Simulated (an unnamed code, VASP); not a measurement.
**Two plane-wave programs on Au**

```
Au
1.0
     2.94672    0.00000    0.00957
    -1.47336    2.57270   -0.00478
     0.01610    0.00000    5.05202
Au
2
Direct
  0.31342 0.62685 0.75000
  0.68658 0.37315 0.25000
```

Alike in both runs: task single point; functional PBE; k mesh 14 × 14 × 8; occupations gaussian, width 0.1 eV; no spin polarisation.

|  | VASP | unnamed code |
| --- | --- | --- |
| version | VASP 6.6.1 | unnamed code |
| potentials or method | VASP PAW PBE potentials, release 64 (Au) | scalar-relativistic, plane waves, PAW |
| plane-wave cutoff (eV) | 520 | 420 |
| valence electrons in the cell | 22 | 38 |

|  | VASP | unnamed code | unnamed code less VASP |
| --- | --- | --- | --- |
| gap on the k mesh at the Fermi level (eV) | none | none | - |
| pressure (GPa) | -6.8 | -6.7 | +0.10 |
| traceless stress, the component that is largest in VASP (GPa) | -0.11 | -0.14 | -0.025 |
| rms of the force components (eV/Å) | 0.007 | 0.007 | -0.0004 |

Atom by atom the forces differ by 0.000 eV/Å (rms over components). A gap of «none» marks a metal or a gap that the smearing closes. VASP's potentials hold 22 valence electrons a cell and the unnamed code's 38, so a difference there can come from the potentials and not from the codes.

Neither program's run includes spin-orbit coupling.

Cost of the runs:

|  | VASP | unnamed code |
| --- | --- | --- |
| wall time | not given | 31 s |
| run on | 1 core | 1 thread |
| processor | Intel Xeon Platinum 8488C (Sapphire Rapids) | not recorded |
| launch command | `mpirun -np 1 vasp_std > vasp.out` | `dft run input.yaml --threads 1 --pin off --max-ram 1331MiB --backend cpu --events-out ev --progress --plain --runs-dir out` |

Each run was timed once on a host shared with other jobs, which can slow it. A time includes anything else that the run computed. The unnamed code was a development build. These times show the scale of the cost.
